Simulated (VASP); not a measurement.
# MgNb2O4 (Pmma) in VASP: a series of runs

MgNb2O4 is run at these levels: PBE; tasks: single point.

Everything below comes from runs of VASP 6.6.1. Logs are shortened: lines on timing, memory, paths and dates and some standing lists are left out, and cuts for length are marked.

### Step 1. The cell of the first run

It takes space group Pmma (No. 51, orthorhombic). Conventional cell: a = 10.541 Å, b = 2.931 Å, c = 4.979 Å, α = 90.00°, β = 90.00°, γ = 90.00°. Mg (site symmetry 2/m) has 6 O at 2.09 to 2.11 Å within 2.8 Å. Nb (site symmetry mm2) has 6 O at 2.10 to 2.12 Å and 6 Nb at 2.85 to 2.93 Å within 3.0 Å. Nb (site symmetry mm2) has 6 O at 2.12 to 2.19 Å and 6 Nb at 2.85 to 2.93 Å within 3.0 Å. O (site symmetry m) has 1 Mg at 2.09 Å and 3 Nb at 2.10 to 2.12 Å and 10 O at 2.59 to 3.22 Å within 3.3 Å. O (site symmetry m) has 2 Mg at 2.11 Å and 3 Nb at 2.12 to 2.19 Å and 10 O at 2.71 to 3.10 Å within 3.2 Å.

### Step 2. Single point, PBE (10.99 Å³/atom)

The input, INCAR:

```
  ALGO = Normal
  EDIFF = 1E-6
  ENCUT = 520
  GGA = PE
  ISIF = 2
  ISMEAR = 0
  LASPH = True
  LCHARG = False
  LREAL = False
  LWAVE = False
  NBANDS = 65
  NELM = 80
  PREC = Accurate
  SIGMA = 0.02
```

The input, KPOINTS:

```
k-points
0
Gamma
  4 10 6
```

The input, POSCAR:

```
MgNb2O4
1.0
   10.5413414616      0.0000000000      0.0000000000
    0.0000000000      2.9313439534      0.0000000000
    0.0000000000      0.0000000000      4.9788458662
Mg Nb O
2 4 8
Direct
    0.5000000000      0.0000000000      0.0000000000
    0.0000000000      0.0000000000      0.0000000000
    0.2500000000      0.5000000000      0.1662264813
    0.2500000000      0.0000000000      0.6575591302
    0.7500000000      0.0000000000      0.3424408698
    0.7500000000      0.5000000000      0.8337735187
    0.3727761205      0.0000000000      0.3206554235
    0.1272238795      0.0000000000      0.3206554235
    0.1213314537      0.5000000000      0.8380185488
    0.3786685463      0.5000000000      0.8380185488
    0.6213314537      0.5000000000      0.1619814512
    0.8786685463      0.5000000000      0.1619814512
    0.6272238795      0.0000000000      0.6793445765
    0.8727761205      0.0000000000      0.6793445765
```

Potentials or basis: VASP PAW PBE potentials, release 64 (Mg, Nb_sv, O).

Run with:

```sh
$ cat potpaw_PBE.64/Mg/POTCAR potpaw_PBE.64/Nb_sv/POTCAR potpaw_PBE.64/O/POTCAR > POTCAR
$ mpirun -np 1 vasp_std > vasp.out
```

OUTCAR:

```text
EDIFF = 1E-6
   ENCUT = 520
   GGA = PE
   ISIF = 2
   ISMEAR = 0
   LASPH = True
   LREAL = False
   NELM = 80
   PREC = Accurate

 ion  position               nearest neighbor table
   1  0.500  0.000  0.000-   7 2.09  13 2.09  11 2.11  10 2.11  10 2.11  11 2.11   3 3.13   6 3.13
                             3 3.13   6 3.13   5 3.14   4 3.14
   2  0.000  0.000  0.000-   8 2.09  14 2.09  12 2.11   9 2.11   9 2.11  12 2.11   3 3.13   6 3.13
                             3 3.13   6 3.13   5 3.14   4 3.14
   3  0.250  0.500  0.166-   7 2.10   8 2.10   7 2.10   8 2.10   9 2.12  10 2.12   4 2.85   4 2.85
                             4 2.93   4 2.93   1 3.13   2 3.13   1 3.13   2 3.13
   4  0.250  0.000  0.658-   7 2.12   8 2.12   9 2.19  10 2.19   9 2.19  10 2.19   3 2.85   3 2.85
                             3 2.93   3 2.93   2 3.14   1 3.14
   5  0.750  0.000  0.342-  13 2.12  14 2.12  11 2.19  12 2.19  11 2.19  12 2.19   6 2.85   6 2.85
                             6 2.93   6 2.93   1 3.14   2 3.14
   6  0.750  0.500  0.834-  13 2.10  14 2.10  13 2.10  14 2.10  11 2.12  12 2.12   5 2.85   5 2.85
                             5 2.93   5 2.93   2 3.13   1 3.13   2 3.13   1 3.13
   7  0.373  0.000  0.321-   1 2.09   3 2.10   3 2.10   4 2.12
   8  0.127  0.000  0.321-   2 2.09   3 2.10   3 2.10   4 2.12
   9  0.121  0.500  0.838-   2 2.11   2 2.11   3 2.12   4 2.19   4 2.19
  10  0.379  0.500  0.838-   1 2.11   1 2.11   3 2.12   4 2.19   4 2.19
  11  0.621  0.500  0.162-   1 2.11   1 2.11   6 2.12   5 2.19   5 2.19
  12  0.879  0.500  0.162-   2 2.11   2 2.11   6 2.12   5 2.19   5 2.19
  13  0.627  0.000  0.679-   1 2.09   6 2.10   6 2.10   5 2.12
  14  0.873  0.000  0.679-   2 2.09   6 2.10   6 2.10   5 2.12

  LATTYP: Found a simple orthorhombic cell.
 ALAT       =     2.9313439534
 B/A-ratio  =     1.6984857271
 C/A-ratio  =     3.5960779865

  Lattice vectors:

 A1 = (   0.0000000000,   2.9313439534,   0.0000000000)
 A2 = (   0.0000000000,   0.0000000000,   4.9788458662)
 A3 = (  10.5413414616,   0.0000000000,   0.0000000000)

Analysis of symmetry for initial positions (statically):
=====================================================================
 Subroutine PRICEL returns:
 Original cell was already a primitive cell.

 Routine SETGRP: Setting up the symmetry group for a
 simple orthorhombic supercell.

 Subroutine GETGRP returns: Found  8 space group operations
 (whereof  4 operations were pure point group operations)
 out of a pool of  8 trial point group operations.

The static configuration has the point symmetry C_2h.
 The point group associated with its full space group is D_2h.

Analysis of symmetry for dynamics (positions and initial velocities):
=====================================================================
 Subroutine PRICEL returns:
 Original cell was already a primitive cell.

 Routine SETGRP: Setting up the symmetry group for a
 simple orthorhombic supercell.

 Subroutine GETGRP returns: Found  8 space group operations
 (whereof  4 operations were pure point group operations)
 out of a pool of  8 trial point group operations.

The dynamic configuration has the point symmetry C_2h.
 The point group associated with its full space group is D_2h.

 Subroutine INISYM returns: Found  8 space group operations
 (whereof  4 operations are pure point group operations),
 and found     1 'primitive' translations

----------------------------------------------------------------------------------------

                                     Primitive cell

  volume of cell :     153.8478

  direct lattice vectors                    reciprocal lattice vectors
    10.541341462  0.000000000  0.000000000     0.094864587  0.000000000  0.000000000
     0.000000000  2.931343953  0.000000000     0.000000000  0.341140452  0.000000000
     0.000000000  0.000000000  4.978845866     0.000000000  0.000000000  0.200849761

  length of vectors
    10.541341462  2.931343953  4.978845866     0.094864587  0.341140452  0.200849761

  position of ions in fractional coordinates (direct lattice)
     0.500000000  0.000000000  0.000000000
     0.000000000  0.000000000  0.000000000
     0.250000000  0.500000000  0.166226481
     0.250000000  0.000000000  0.657559130
     0.750000000  0.000000000  0.342440870
     0.750000000  0.500000000  0.833773519
[... 30 lines left out ...]
Automatic generation of k-mesh.
 Grid dimensions read from file:
 generate k-points for:    4   10    6

 Generating k-lattice:

  Cartesian coordinates                     Fractional coordinates (reciprocal lattice)
     0.023716147  0.000000000  0.000000000     0.250000000  0.000000000  0.000000000
     0.000000000  0.034114045  0.000000000     0.000000000  0.100000000  0.000000000
     0.000000000  0.000000000  0.033474960     0.000000000  0.000000000  0.166666667

  Length of vectors
     0.023716147  0.034114045  0.033474960

  Shift w.r.t. Gamma in fractional coordinates (k-lattice)
     0.000000000  0.000000000  0.000000000

 Subroutine IBZKPT returns following result:
 ===========================================

 Found     72 irreducible k-points:

 Following reciprocal coordinates:
            Coordinates               Weight
  0.000000  0.000000  0.000000      1.000000
  0.250000  0.000000  0.000000      2.000000
  0.500000  0.000000  0.000000      1.000000
  0.000000  0.100000  0.000000      2.000000
  0.250000  0.100000  0.000000      4.000000
  0.500000  0.100000  0.000000      2.000000
[... 16 lines left out ...]
  0.250000  0.100000  0.166667      8.000000
  0.500000  0.100000  0.166667      4.000000
 [... further k-points ...]
   k-points           NKPTS =     72   k-points in BZ     NKDIM =     72   number of bands    NBANDS=     65
   number of dos      NEDOS =    301   number of ions     NIONS =     14
   total plane-waves  NPLWV =  76800
   dimension x,y,z NGX =    80 NGY =   24 NGZ =   40
   dimension x,y,z NGXF=   160 NGYF=   48 NGZF=   80
   ions per type =               2   4   8
   NGX,Y,Z   is equivalent  to a cutoff of  12.62, 13.61, 13.36 a.u.
   NGXF,Y,Z  is equivalent  to a cutoff of  25.23, 27.22, 26.71 a.u.
 SYSTEM =  unknown system
   PREC   = accura    normal or accurate (medium, high low for compatibility)
   ISTART =      0    job   : 0-new  1-cont  2-samecut
   ICHARG =      2    charge: 1-file 2-atom 10-const
   ISPIN  =      1    spin polarized calculation?
   LNONCOLLINEAR =      F non collinear calculations
   LSORBIT =      F    spin-orbit coupling
   LASPH  =      T    aspherical Exc in radial PAW
   ENCUT  =  520.0 eV  38.22 Ry    6.18 a.u.  19.60  5.45  9.26*2*pi/ulx,y,z
   NELM   =     80;   NELMIN=  2; NELMDL= -5     # of ELM steps
   EDIFF  = 0.1E-05   stopping-criterion for ELM
   LREAL  =      F    real-space projection
[... 7 lines left out ...]
   TEBEG  =    0.0;   TEEND  =   0.0 temperature during run
   PSTRESS=    0.0 pullay stress
   NELECT =     104.0000    total number of electrons
   NUPDOWN=      -1.0000    fix difference up-down
   EMIN   =  10.00;   EMAX   =-10.00  energy-range for DOS
   EFERMI =   0.00;   METHOD = LEGACY
   ISMEAR =     0;   SIGMA  =   0.02  broadening in eV -4-tet -1-fermi 0-gaus
   EFERMI_NEDOS =   21; number of points for ismear=-14 and -15
   IALGO  =     38    algorithm
   IMIX   =      4    mixing-type and parameters
     AMIX     =   0.40;   BMIX     =  1.00
     AMIX_MAG =   1.60;   BMIX_MAG =  1.00
  volume/ion in A,a.u.               =      10.99        74.16
  Fermi-wavevector in a.u.,A,eV,Ry     =   1.436775  2.715111 28.086820  2.064323
  Thomas-Fermi vector in A             =   2.555926
   LORBIT       =      0    0 simple, 1 ext, 2 COOP (PROOUT), +10 PAW based schemes
   GGA     = PE    functional components
   LHFCALC =     F    Hartree Fock is set to
   AEXX    =    0.0000 exact exchange contribution
   IVDW    =     0    specifies the selected vdW correction
   LEPSILON=     F    determine dielectric tensor
   LRPA    =     F    only Hartree local field effects (RPA)
 non-spin polarized calculation
 Gauss-broadening in eV      SIGMA  =   0.02
  energy-cutoff  :      520.00
  volume of cell :      153.85
 maximum number of plane-waves:      4187
 NGX is ok and might be reduce to    80

 number of electron     103.9999987 magnetization

 Free energy of the ion-electron system (eV)
  ---------------------------------------------------
  ext. energy  EPLUGINS =         0.00000000
  ---------------------------------------------------
  free energy    TOTEN  =      -118.67904494 eV

  energy without entropy =     -118.67904494  energy(sigma->0) =     -118.67904494

 E-fermi :   8.8358     XC(G=0): -11.6222

 val. band max:        8.6333963354   @ k =   0.0000   0.0000   0.0000
 cond. band min:       9.9370917238   @ k =   0.0000   0.2000   0.0000
 fundamental gap:      1.3036953884
 Fermi energy:         8.8358141484

 k-point     1 :       0.0000    0.0000    0.0000
  band No.  band energies     occupation
      1     -47.3322      2.00000
      2     -47.3322      2.00000
      3     -46.9953      2.00000
      4     -46.9952      2.00000
      5     -24.1125      2.00000
      6     -24.1122      2.00000
[... 1597 lines left out ...]
     63      12.0023      0.00000
     64      12.0069      0.00000

 [... further k-points ...]

 [bands above 64 left out]

------------------------ aborting loop because EDIFF is reached ----------------------------------------

  FORCE on cell =-STRESS in cart. coord.  units (eV):
  Direction    XX          YY          ZZ          XY          YZ          ZX
  --------------------------------------------------------------------------------------
  -------------------------------------------------------------------------------------
  Total        4.3902624      4.5054082      4.5138607      0.0000000      0.0000000      0.0000000
  in kB       45.7203675     46.9195005     47.0075253      0.0000000      0.0000000      0.0000000
  external PRESSURE =      46.5491311 kB  Pullay stress =       0.0000000 kB

 VOLUME and BASIS-vectors are now :
 -----------------------------------------------------------------------------
  energy-cutoff  :      520.00
  volume of cell :      153.85
      direct lattice vectors                 reciprocal lattice vectors
    10.541341462  0.000000000  0.000000000     0.094864587  0.000000000  0.000000000
     0.000000000  2.931343953  0.000000000     0.000000000  0.341140452  0.000000000
     0.000000000  0.000000000  4.978845866     0.000000000  0.000000000  0.200849761

 POSITION                                       TOTAL-FORCE (eV/Angst)
 -----------------------------------------------------------------------------------
      5.27067      0.00000      0.00000         0.000000      0.000000      0.000000
      0.00000      0.00000      0.00000         0.000000      0.000000      0.000000
      2.63534      1.46567      0.82762         0.000000      0.000000      0.003768
      2.63534      0.00000      3.27389         0.000000      0.000000     -0.002942
      7.90601      0.00000      1.70496        -0.000000     -0.000000      0.002942
      7.90601      1.46567      4.15123         0.000000     -0.000000     -0.003768
      3.92956      0.00000      1.59649         0.005375      0.000000     -0.016284
      1.34111      0.00000      1.59649        -0.005375      0.000000     -0.016284
      1.27900      1.46567      4.17237        -0.009786      0.000000      0.017928
      3.99167      1.46567      4.17237         0.009786      0.000000      0.017928
      6.54967      1.46567      0.80648        -0.009786      0.000000     -0.017928
      9.26235      1.46567      0.80648         0.009786      0.000000     -0.017928
      6.61178      0.00000      3.38235        -0.005375     -0.000000      0.016284
      9.20023      0.00000      3.38235         0.005375     -0.000000      0.016284
 -----------------------------------------------------------------------------------
    total drift:                               -0.000000      0.000000      0.000000

  FREE ENERGIE OF THE ION-ELECTRON SYSTEM (eV)
  ---------------------------------------------------
  free  energy   TOTEN  =      -118.6790449445 eV

  energy  without entropy=     -118.6790449445  energy(sigma->0) =     -118.67904494
```

Wall time 15 min (1 thread of Intel Xeon Platinum 8488C (Sapphire Rapids), shared host); peak memory 0.64 GiB.

Results:

- Free energy: -118.6790 eV
- Pressure: 4.7 GPa
- Largest force: 0.020 eV/Å
- Band gap on the k mesh: 1.30 eV (least direct gap 1.41 eV)

Forces in eV/Å, atoms in the order of the input:
```
Mg   0.000  0.000  0.000
Mg   0.000  0.000  0.000
Nb   0.000  0.000  0.004
Nb   0.000  0.000 -0.003
Nb   0.000  0.000  0.003
Nb   0.000  0.000 -0.004
O    0.005  0.000 -0.016
O   -0.005  0.000 -0.016
O   -0.010  0.000  0.018
O    0.010  0.000  0.018
O   -0.010  0.000 -0.018
O    0.010  0.000 -0.018
O   -0.005  0.000  0.016
O    0.005  0.000  0.016
```

Caveat: the cell stands under pressure. A k mesh can miss the band edges.

### Step 3. Single point, PBE (12.46 Å³/atom)

This run uses another cell than the first one, of 12.46 Å³/atom.

The input, INCAR:

```
PREC = Accurate
ENCUT = 520
EDIFF = 1E-7
ISMEAR = 0
SIGMA = 0.02
LREAL = False
LASPH = True
NELM = 100
ALGO = Normal
ISIF = 2
LWAVE = False
LCHARG = False
GGA = PE
NBANDS = 65
```

The input, KPOINTS:

```
Automatic mesh
0
Gamma
  4 10 6
```

The input, POSCAR:

```
MgNb2O4
1.0
   11.2283926881      0.0000000000      0.0000000000
    0.0000000000      3.0267805711      0.0000000000
    0.0000000000      0.0000000000      5.1335023340
Mg Nb O
2 4 8
Direct
    0.5000000000      0.0000000000      0.0000000000
    0.0000000000      0.0000000000      0.0000000000
    0.2500000000      0.5000000000      0.1600736754
    0.2500000000      0.0000000000      0.6531981919
    0.7500000000      0.0000000000      0.3468018081
    0.7500000000      0.5000000000      0.8399263246
    0.3646360732      0.0000000000      0.3099574266
    0.1353639268      0.0000000000      0.3099574266
    0.1269294552      0.5000000000      0.8405119377
    0.3730705448      0.5000000000      0.8405119377
    0.6269294552      0.5000000000      0.1594880623
    0.8730705448      0.5000000000      0.1594880623
    0.6353639268      0.0000000000      0.6900425734
    0.8646360732      0.0000000000      0.6900425734
```

Potentials or basis: VASP PAW PBE potentials, release 64 (Mg, Nb_sv, O).

Run with:

```sh
$ cat potpaw_PBE.64/Mg/POTCAR potpaw_PBE.64/Nb_sv/POTCAR potpaw_PBE.64/O/POTCAR > POTCAR
$ mpirun -np 1 vasp_std > vasp.out
```

Wall time 26 min (1 thread of Oxide Virtual Turin-like, shared host); peak memory 0.65 GiB.

It converged, with:

| Quantity | Value |
| --- | --- |
| Free energy | -118.0848 eV |
| Pressure | -12.4 GPa |
| Largest force | 0.018 eV/Å |
| Band gap on the k mesh | 0.96 eV (least direct gap 1.29 eV) |

Forces on the atoms (eV/Å):
```
Mg   0.000  0.000  0.000
Mg   0.000  0.000  0.000
Nb   0.000  0.000  0.002
Nb   0.000  0.000  0.002
Nb   0.000  0.000 -0.002
Nb   0.000  0.000 -0.002
O    0.008  0.000 -0.017
O   -0.008  0.000 -0.017
O   -0.012  0.000  0.012
O    0.012  0.000  0.012
O   -0.012  0.000 -0.012
O    0.012  0.000 -0.012
O   -0.008  0.000  0.017
O    0.008  0.000  0.017
```

Levels at points of the mesh, in eV from the valence-band top:
| k point | band 49 | band 50 | band 51 | band 52 | band 53 | band 54 | band 55 | band 56 |
| --- | --- | --- | --- | --- | --- | --- | --- | --- |
| (0.00, 0.00, 0.00) | -1.58 | -1.23 | -0.53 | 0.00 | 1.29 | 1.35 | 1.62 | 1.73 |
| (0.50, 0.00, 0.00) | -1.37 | -1.37 | -0.22 | -0.22 | 1.32 | 1.32 | 1.69 | 1.69 |
| (0.00, 0.50, 0.00) | -1.29 | -1.27 | -1.03 | -0.99 | 1.74 | 1.81 | 2.01 | 2.10 |
| (0.50, 0.50, 0.00) | -1.28 | -1.28 | -1.00 | -1.00 | 1.76 | 1.76 | 2.03 | 2.03 |
| (0.00, 0.00, 0.50) | -1.72 | -1.54 | -0.85 | -0.76 | 1.36 | 1.43 | 1.78 | 1.83 |
| (0.50, 0.00, 0.50) | -1.62 | -1.62 | -0.81 | -0.81 | 1.40 | 1.40 | 1.81 | 1.81 |
| (0.00, 0.50, 0.50) | -1.42 | -1.29 | -1.23 | -0.95 | 1.67 | 2.19 | 2.64 | 2.71 |
| (0.50, 0.50, 0.50) | -1.36 | -1.36 | -1.09 | -1.09 | 1.90 | 1.90 | 2.67 | 2.67 |

Caveat: the cell stands under tension.

(Continued in part 2 of 2.)
